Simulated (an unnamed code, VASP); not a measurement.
KMgF3 in VASP and in the unnamed code

```xyz
5
Lattice="3.9094 0.0000 0.0000 0.0000 3.9094 0.0000 0.0000 0.0000 3.9094" Properties=species:S:1:pos:R:3 pbc="T T T"
K     1.9547    1.9547    1.9547
Mg    0.0000    0.0000    0.0000
F     1.9547    0.0000    0.0000
F     0.0000    1.9547    0.0000
F     0.0000    0.0000    1.9547
```

Alike in both runs: functional LDA; k mesh 8 × 8 × 8; occupations fermi-dirac, width 0.02 eV; no spin polarisation.

The unnamed code relaxed the structure, and its values are those at the end. VASP's run is a single point on that final structure, the one shown.

|  | VASP | unnamed code |
| --- | --- | --- |
| version | VASP 6.6.1 | unnamed code |
| potentials or method | VASP PAW LDA potentials, release 64 (K_sv, Mg, F), cutoff 520 eV | PAW plane waves |
| valence electrons in the cell | 32 | 40 |

|  | VASP | unnamed code | unnamed code less VASP |
| --- | --- | --- | --- |
| gap on the k mesh at the Fermi level (eV) | 7.41 | 7.43 | +0.024 |
| pressure (GPa) | -0.9 | 0.0 | +0.90 |

LDA's correlation is that of Perdew and Zunger in VASP and of Perdew and Wang (1992) in the unnamed code. VASP's potentials hold 32 valence electrons a cell and the unnamed code's 40, so a difference there can come from the potentials and not from the codes.

Time and hardware:

|  | VASP | unnamed code |
| --- | --- | --- |
| wall time | not given | 10 s |
| run on | 1 core | 2 threads |
| processor | Intel Xeon Platinum 8488C (Sapphire Rapids) | Arm Neoverse V2 |
| launch command | `mpirun -np 1 vasp_std > vasp.out` | `dft run input.yaml --threads 2 --pin off --max-ram 5632MiB --backend cpu --events-out ev --progress --plain --runs-dir out` |

Each run was timed once on a shared host, so it is rough. The unnamed code's time covers its whole relaxation, of 7 steps. The unnamed code was a development build. These times show the scale of the cost.
